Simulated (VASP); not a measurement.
# BaZrO3 (Pm-3m) in VASP: single point with PBEsol

Aim: the single point of BaZrO3 with PBEsol.

Everything below comes from runs of VASP 6.6.1. Logs are shortened: lines on timing, memory, paths and dates and some standing lists are left out, and cuts for length are marked.

### Step 1. The cell of the first run

The structure is cubic, space group Pm-3m (No. 221). Conventional cell: a = 4.181 Å, b = 4.181 Å, c = 4.181 Å, α = 90.00°, β = 90.00°, γ = 90.00°. Within 3.9 Å of Ba (site symmetry m-3m) lie 12 O at 2.96 Å and 8 Zr at 3.62 Å. Within 2.8 Å of Zr (site symmetry m-3m) lie 6 O at 2.09 Å. Within 2.8 Å of O (site symmetry 4/mmm) lie 2 Zr at 2.09 Å.

### Step 2. Single point, PBEsol

Contents of INCAR:

```
PREC = Accurate
ENCUT = 600
EDIFF = 1E-6
ISMEAR = 0
SIGMA = 0.02
LREAL = False
LASPH = True
NELM = 120
ALGO = Normal
ISIF = 2
LWAVE = False
LCHARG = True
GGA = PS
LELF = True
LVHAR = True
NBANDS = 28
GGA_COMPAT = False
```

Contents of KPOINTS:

```
Automatic mesh
0
Gamma
  6 6 6
```

Contents of POSCAR:

```
BaZrO3
1.0
    4.1807190623      0.0000000000      0.0000000000
    0.0000000000      4.1807190623      0.0000000000
    0.0000000000      0.0000000000      4.1807190623
Ba Zr O
1 1 3
Direct
    0.0000000000      0.0000000000      0.0000000000
    0.5000000000      0.5000000000      0.5000000000
    0.5000000000      0.5000000000      0.0000000000
    0.0000000000      0.5000000000      0.5000000000
    0.5000000000      0.0000000000      0.5000000000
```

Potentials or basis: VASP PAW PBE potentials, release 64 (Ba_sv, Zr_sv, O).

Launch:

```sh
> cat potpaw_PBE.64/Ba_sv/POTCAR potpaw_PBE.64/Zr_sv/POTCAR potpaw_PBE.64/O/POTCAR > POTCAR
> mpirun -np 1 vasp_std > vasp.out
```

OUTCAR:

```text
PREC = Accurate
   ENCUT = 600
   EDIFF = 1E-6
   ISMEAR = 0
   LREAL = False
   LASPH = True
   NELM = 120
   ISIF = 2
   GGA = PS

 ion  position               nearest neighbor table
   1  0.000  0.000  0.000-   3 2.96   4 2.96   5 2.96   4 2.96   5 2.96   3 2.96   4 2.96   4 2.96
                             3 2.96   5 2.96   5 2.96   3 2.96   2 3.62   2 3.62   2 3.62   2 3.62
   2  0.500  0.500  0.500-   3 2.09   4 2.09   5 2.09   3 2.09   5 2.09   4 2.09   1 3.62   1 3.62
                             1 3.62   1 3.62   1 3.62   1 3.62   1 3.62   1 3.62
   3  0.500  0.500  0.000-   2 2.09   2 2.09   1 2.96   1 2.96   1 2.96   1 2.96
   4  0.000  0.500  0.500-   2 2.09   2 2.09   1 2.96   1 2.96   1 2.96   1 2.96
   5  0.500  0.000  0.500-   2 2.09   2 2.09   1 2.96   1 2.96   1 2.96   1 2.96

  LATTYP: Found a simple cubic cell.
 ALAT       =     4.1807190623

  Lattice vectors:

 A1 = (   4.1807190623,   0.0000000000,   0.0000000000)
 A2 = (   0.0000000000,   4.1807190623,   0.0000000000)
 A3 = (   0.0000000000,   0.0000000000,   4.1807190623)

Analysis of symmetry for initial positions (statically):
=====================================================================
 Subroutine PRICEL returns:
 Original cell was already a primitive cell.

 Routine SETGRP: Setting up the symmetry group for a
 simple cubic supercell.

 Subroutine GETGRP returns: Found 48 space group operations
 (whereof 48 operations were pure point group operations)
 out of a pool of 48 trial point group operations.

The static configuration has the point symmetry O_h .

Analysis of symmetry for dynamics (positions and initial velocities):
=====================================================================
 Subroutine PRICEL returns:
 Original cell was already a primitive cell.

 Routine SETGRP: Setting up the symmetry group for a
 simple cubic supercell.

 Subroutine GETGRP returns: Found 48 space group operations
 (whereof 48 operations were pure point group operations)
 out of a pool of 48 trial point group operations.

The dynamic configuration has the point symmetry O_h .

 Subroutine INISYM returns: Found 48 space group operations
 (whereof 48 operations are pure point group operations),
 and found     1 'primitive' translations

----------------------------------------------------------------------------------------

                                     Primitive cell

  volume of cell :      73.0723

  direct lattice vectors                    reciprocal lattice vectors
     4.180719062  0.000000000  0.000000000     0.239193303  0.000000000  0.000000000
     0.000000000  4.180719062  0.000000000     0.000000000  0.239193303  0.000000000
     0.000000000  0.000000000  4.180719062     0.000000000  0.000000000  0.239193303

  length of vectors
     4.180719062  4.180719062  4.180719062     0.239193303  0.239193303  0.239193303

  position of ions in fractional coordinates (direct lattice)
     0.000000000  0.000000000  0.000000000
     0.500000000  0.500000000  0.500000000
     0.500000000  0.500000000  0.000000000
     0.000000000  0.500000000  0.500000000
     0.500000000  0.000000000  0.500000000

  ion indices of the primitive-cell ions
   primitive index   ion index
                 1           1
                 2           2
                 3           3
                 4           4
                 5           5

----------------------------------------------------------------------------------------

 KPOINTS: Automatic mesh

Automatic generation of k-mesh.
 Grid dimensions read from file:
 generate k-points for:    6    6    6

 Generating k-lattice:

  Cartesian coordinates                     Fractional coordinates (reciprocal lattice)
     0.039865550  0.000000000  0.000000000     0.166666667  0.000000000  0.000000000
     0.000000000  0.039865550  0.000000000     0.000000000  0.166666667  0.000000000
     0.000000000  0.000000000  0.039865550     0.000000000  0.000000000  0.166666667

  Length of vectors
     0.039865550  0.039865550  0.039865550

  Shift w.r.t. Gamma in fractional coordinates (k-lattice)
     0.000000000  0.000000000  0.000000000

 Subroutine IBZKPT returns following result:
 ===========================================

 Found     20 irreducible k-points:

 Following reciprocal coordinates:
            Coordinates               Weight
  0.000000  0.000000  0.000000      1.000000
  0.166667  0.000000  0.000000      6.000000
  0.333333  0.000000  0.000000      6.000000
  0.500000  0.000000  0.000000      3.000000
  0.166667  0.166667  0.000000     12.000000
  0.333333  0.166667  0.000000     24.000000
[... 12 lines left out ...]
  0.500000  0.500000  0.333333      6.000000
  0.500000  0.500000  0.500000      1.000000
   k-points           NKPTS =     20   k-points in BZ     NKDIM =     20   number of bands    NBANDS=     28
   number of dos      NEDOS =    301   number of ions     NIONS =      5
   total plane-waves  NPLWV =  46656
   dimension x,y,z NGX =    36 NGY =   36 NGZ =   36
   dimension x,y,z NGXF=    72 NGYF=   72 NGZF=   72
   ions per type =               1   1   3
   NGX,Y,Z   is equivalent  to a cutoff of  14.32, 14.32, 14.32 a.u.
   NGXF,Y,Z  is equivalent  to a cutoff of  28.63, 28.63, 28.63 a.u.
 SYSTEM =  unknown system
   PREC   = accura    normal or accurate (medium, high low for compatibility)
   ISTART =      0    job   : 0-new  1-cont  2-samecut
   ICHARG =      2    charge: 1-file 2-atom 10-const
   ISPIN  =      1    spin polarized calculation?
   LNONCOLLINEAR =      F non collinear calculations
   LSORBIT =      F    spin-orbit coupling
   LASPH  =      T    aspherical Exc in radial PAW
   ENCUT  =  600.0 eV  44.10 Ry    6.64 a.u.   8.35  8.35  8.35*2*pi/ulx,y,z
   NELM   =    120;   NELMIN=  2; NELMDL= -5     # of ELM steps
   EDIFF  = 0.1E-05   stopping-criterion for ELM
   LREAL  =      F    real-space projection
   EDIFFG = 0.1E-04   stopping-criterion for IOM
   NSW    =      0    number of steps for IOM
   IBRION =     -1    ionic relax: 0-MD 1-quasi-New 2-CG
   NFREE  =      0    steps in history (QN), initial steepest desc. (CG)
   ISIF   =      2    stress and relaxation
   ISYM   =      2    0-nonsym 1-usesym 2-fastsym
   POTIM  = 0.5000    time-step for ionic-motion
   TEBEG  =    0.0;   TEEND  =   0.0 temperature during run
   PSTRESS=    0.0 pullay stress
   NELECT =      40.0000    total number of electrons
   NUPDOWN=      -1.0000    fix difference up-down
   EMIN   =  10.00;   EMAX   =-10.00  energy-range for DOS
   EFERMI =   0.00;   METHOD = LEGACY
   ISMEAR =     0;   SIGMA  =   0.02  broadening in eV -4-tet -1-fermi 0-gaus
   EFERMI_NEDOS =   21; number of points for ismear=-14 and -15
   IALGO  =     38    algorithm
   IMIX   =      4    mixing-type and parameters
     AMIX     =   0.40;   BMIX     =  1.00
     AMIX_MAG =   1.60;   BMIX_MAG =  1.00
  volume/ion in A,a.u.               =      14.61        98.62
  Fermi-wavevector in a.u.,A,eV,Ry     =   1.339195  2.530712 24.401279  1.793443
  Thomas-Fermi vector in A             =   2.467606
   LORBIT       =      0    0 simple, 1 ext, 2 COOP (PROOUT), +10 PAW based schemes
   GGA     = PS    functional components
   LHFCALC =     F    Hartree Fock is set to
   AEXX    =    0.0000 exact exchange contribution
   IVDW    =     0    specifies the selected vdW correction
   LEPSILON=     F    determine dielectric tensor
   LRPA    =     F    only Hartree local field effects (RPA)
 non-spin polarized calculation
 Gauss-broadening in eV      SIGMA  =   0.02
  energy-cutoff  :      600.00
  volume of cell :       73.07
 maximum number of plane-waves:      2469
 NGX is ok and might be reduce to    36
   NGX = 17   NGY = 17   NGZ = 17

 number of electron      40.0000005 magnetization

 Free energy of the ion-electron system (eV)
  ---------------------------------------------------
  ext. energy  EPLUGINS =         0.00000000
  ---------------------------------------------------
  free energy    TOTEN  =       -43.62714227 eV

  energy without entropy =      -43.62714227  energy(sigma->0) =      -43.62714227

 E-fermi :   3.9339     XC(G=0): -11.0601

 val. band max:        3.6875568728   @ k =   0.5000   0.5000   0.5000
 cond. band min:       6.8108307798   @ k =   0.0000   0.0000   0.0000
 fundamental gap:      3.1232739071
 Fermi energy:         3.9338907500

 k-point     1 :       0.0000    0.0000    0.0000
  band No.  band energies     occupation
      1     -43.1401      2.00000
      2     -21.5295      2.00000
      3     -21.3613      2.00000
      4     -21.3613      2.00000
      5     -21.3613      2.00000
      6     -12.6145      2.00000
[... 20 lines left out ...]
     27      11.2353      0.00000
     28      11.2353      0.00000

 k-point     2 :       0.1667    0.0000    0.0000
  band No.  band energies     occupation
      1     -43.1392      2.00000
      2     -21.6030      2.00000
      3     -21.3594      2.00000
      4     -21.3594      2.00000
      5     -21.3387      2.00000
      6     -12.6243      2.00000
[... 20 lines left out ...]
     27      11.2366      0.00000
     28      11.9084      0.00000

 k-point     3 :       0.3333    0.0000    0.0000
  band No.  band energies     occupation
      1     -43.1374      2.00000
      2     -21.7344      2.00000
      3     -21.3556      2.00000
      4     -21.3556      2.00000
      5     -21.3034      2.00000
      6     -12.7380      2.00000
[... 20 lines left out ...]
     27      11.2856      0.00000
     28      11.4819      0.00000

 k-point     4 :       0.5000    0.0000    0.0000
  band No.  band energies     occupation
      1     -43.1365      2.00000
      2     -21.7960      2.00000
      3     -21.3537      2.00000
      4     -21.3537      2.00000
      5     -21.2872      2.00000
      6     -12.8017      2.00000
[... 454 lines left out ...]
     27      11.9658      0.00000
     28      12.6779      0.00000

 k-point    19 :       0.5000    0.5000    0.3333
  band No.  band energies     occupation
      1     -43.1304      2.00000
      2     -21.6096      2.00000
      3     -21.6096      2.00000
      4     -21.5447      2.00000
      5     -21.4006      2.00000
      6     -11.6456      2.00000
[... 20 lines left out ...]
     27      12.2368      0.00000
     28      13.0300      0.00000

 k-point    20 :       0.5000    0.5000    0.5000
  band No.  band energies     occupation
      1     -43.1295      2.00000
      2     -21.6069      2.00000
      3     -21.6069      2.00000
      4     -21.6069      2.00000
      5     -21.3909      2.00000
      6     -11.3479      2.00000
[... 20 lines left out ...]
     27      12.9037      0.00000
     28      12.9037      0.00000

------------------------ aborting loop because EDIFF is reached ----------------------------------------

  FORCE on cell =-STRESS in cart. coord.  units (eV):
  Direction    XX          YY          ZZ          XY          YZ          ZX
  --------------------------------------------------------------------------------------
  -------------------------------------------------------------------------------------
  Total        0.4693898      0.4693898      0.4693898     -0.0000000     -0.0000000      0.0000000
  in kB       10.2917980     10.2917980     10.2917980     -0.0000000     -0.0000000      0.0000000
  external PRESSURE =      10.2917980 kB  Pullay stress =       0.0000000 kB

 VOLUME and BASIS-vectors are now :
 -----------------------------------------------------------------------------
  energy-cutoff  :      600.00
  volume of cell :       73.07
      direct lattice vectors                 reciprocal lattice vectors
     4.180719062  0.000000000  0.000000000     0.239193303  0.000000000  0.000000000
     0.000000000  4.180719062  0.000000000     0.000000000  0.239193303  0.000000000
     0.000000000  0.000000000  4.180719062     0.000000000  0.000000000  0.239193303

 POSITION                                       TOTAL-FORCE (eV/Angst)
 -----------------------------------------------------------------------------------
      0.00000      0.00000      0.00000         0.000000      0.000000      0.000000
      2.09036      2.09036      2.09036         0.000000      0.000000      0.000000
      2.09036      2.09036      0.00000         0.000000      0.000000      0.000000
      0.00000      2.09036      2.09036         0.000000      0.000000      0.000000
      2.09036      0.00000      2.09036         0.000000      0.000000      0.000000
 -----------------------------------------------------------------------------------
    total drift:                                0.000000      0.000000      0.000000

  FREE ENERGIE OF THE ION-ELECTRON SYSTEM (eV)
  ---------------------------------------------------
  free  energy   TOTEN  =       -43.6271422742 eV

  energy  without entropy=      -43.6271422742  energy(sigma->0) =      -43.62714227
```

It took 21 s on 1 thread of Intel Xeon 6975P-C (Granite Rapids), shared host; peak memory 0.23 GiB.

What came out:

| Item | Value |
| --- | --- |
| Free energy | -43.6271 eV |
| Pressure | 1.0 GPa |
| Band gap on the k mesh | 3.12 eV (least direct gap 3.34 eV) |

Levels at points of the mesh, in eV from the valence-band top:
```tsv
k point	band 17	band 18	band 19	band 20	band 21	band 22	band 23	band 24
(0.00, 0.00, 0.00)	-1.01	-0.21	-0.21	-0.21	3.12	3.12	3.12	4.55
(0.50, 0.00, 0.00)	-1.77	-1.74	-0.44	-0.44	3.59	5.74	5.74	6.39
(0.50, 0.50, 0.00)	-0.94	-0.94	-0.77	-0.08	5.70	5.70	6.47	6.49
(0.50, 0.50, 0.50)	-2.57	0.00	0.00	0.00	5.93	5.93	5.93	7.06
```

Caveat: the PAW data sets were made with another functional, which shifts forces and pressure a little; spin-orbit coupling is left out, which moves the levels of the heavy elements.
